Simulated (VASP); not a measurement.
Set up this calculation in VASP 6.6.1, as the native input.

```yaml
Task: single point
Functional: PBE
Potentials_or_basis: VASP PAW PBE potentials, release 64 (Si, O)
Cutoff: 520 eV
k_mesh: 2 × 2 × 2
Occupations: fermi-dirac, width 0.02 eV
Spin: collinear spin, zero start
Starting_moments: "[0.0, 0.0, 0.0, 0.0, 0.0, 0.0, 0.0, 0.0, 0.0, 0.0, 0.0, 0.0, 0.0, 0.0, 0.0, 0.0, 0.0] μB"
Dipole_correction: no
Further_INCAR_settings: LREAL = Auto; ALGO = Normal; EDIFF = 1e-06; NBANDS = 53
```

The structure of Si16O (a cell with a defect) lies in POSCAR:

```
Si16O
1.0
    0.0000000000      5.4300000000      5.4300000000
    5.4300000000      0.0000000000      5.4300000000
    5.4300000000      5.4300000000      0.0000000000
Si O
16 1
Direct
    0.0236832413     -0.0292265193      0.0132044199
    0.2016666667      0.0891436464      0.1162523020
    0.0376058932     -0.0216206262      0.4796132597
    0.0649079190      0.1540976059      0.6272836096
   -0.0473848987      0.4636095764     -0.0211049724
    0.1118139963      0.6308379374      0.0038950276
   -0.0077624309      0.5222928177      0.3957366483
    0.1199723757      0.5819244936      0.5941896869
    0.5643001842      0.0340423573     -0.0572099448
    0.6145856354      0.0906629834      0.1740147330
    0.4642357274      0.0269060773      0.5358195212
    0.6618232044      0.1761510129      0.5637569061
    0.5576335175      0.4710773481      0.0458287293
    0.5808563536      0.6899355433      0.1721823204
    0.4572191529      0.5435543278      0.5458747698
    0.6429650092      0.6399815838      0.6573480663
    0.8272375691      0.2979373849      1.0374585635
```

These files were run (other wordings do the same):

INCAR

```
  ALGO = Normal
  EDIFF = 1E-6
  ENCUT = 520
  GGA = PE
  ISIF = 2
  ISMEAR = -1
  ISPIN = 2
  LASPH = True
  LCHARG = True
  LELF = True
  LORBIT = 11
  LREAL = Auto
  LVHAR = True
  LWAVE = False
  MAGMOM = 0 0 0 0 0 0 0 0 0 0 0 0 0 0 0 0 0
  NBANDS = 53
  NELM = 150
  PREC = Accurate
  SIGMA = 0.02
```

KPOINTS

```
k-points
0
Gamma
  2 2 2
```

Potentials or basis: VASP PAW PBE potentials, release 64 (Si, O).

The run is started by

```sh
$ cat potpaw_PBE.64/Si/POTCAR potpaw_PBE.64/O/POTCAR > POTCAR
$ mpirun -np 1 vasp_std > vasp.out
```

It gave:

```json
{
  "Pressure": "-0.3 GPa",
  "Largest force": "1.832 eV/Å",
  "Band gap on the k mesh": "0.22 eV",
  "Net moment": "0.00 μB per cell",
  "Valence electrons inside the program's atomic spheres": "Si 1.56, 1.65, 1.67, 1.64, 1.61, 1.62, 1.63, 1.70, 1.58 (each value once); O 5.09"
}
```

Caveat: the k points lie up to 0.50 Å⁻¹ apart.

Run time: 17 min on 1 thread of Oxide Virtual Turin-like Processor, on a shared host, peak memory 0.68 GiB.
